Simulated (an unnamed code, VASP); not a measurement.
# Two plane-wave programs on AlB2N3

```xyz
6
Lattice="-1.3562 1.3562 5.4574 1.3562 -1.3562 5.4574 1.3562 1.3562 -5.4574" Properties=species:S:1:pos:R:3 pbc="T T T"
Al    0.0000    0.0000    5.4574
B     0.0000    0.0000    8.9483
B     0.0000    0.0000    1.9664
N     0.0000    0.0000    0.0000
N     0.0000    0.0000    7.4231
N     0.0000    0.0000    3.4917
```

Alike in both runs: task relaxation of cell and atoms; functional PBE; k mesh 14 × 14 × 14; occupations gaussian, width 0.02 eV; no spin polarisation.

```csv
,VASP,unnamed code
version,VASP 6.6.1,unnamed code
potentials or method,"VASP PAW PBE potentials, release 64 (Al, B, N)","scalar-relativistic, plane waves, PAW"
plane-wave cutoff (eV),600,420
valence electrons in the cell,24,24
```

|  | VASP | unnamed code | unnamed code less VASP |
| --- | --- | --- | --- |
| gap on the k mesh at the Fermi level, each at its own relaxed structure (eV) | 0.87 | 0.86 | -0.011 |
| relaxed volume (Å³/atom) | 6.68 | 6.70 | +0.014 |
| relaxed length of the cell vector where the two differ most in proportion (Å) | 5.783 | 5.786 | +0.0030 |

Cost of the runs:

|  | VASP | unnamed code |
| --- | --- | --- |
| wall time | not given | 44 s |
| run on | 1 core | 1 thread |
| processor | virtual AMD Turin | Arm Neoverse V1 |
| launch command | `mpirun -np 1 vasp_std > vasp.out` | `dft run input.yaml --threads 1 --pin off --max-ram 2560MiB --backend cpu --events-out ev --progress --plain --runs-dir out` |

Each time is that of a single run on a shared host, so it is rough. The unnamed code's time covers its whole relaxation, of 4 steps. The unnamed code was a development build.
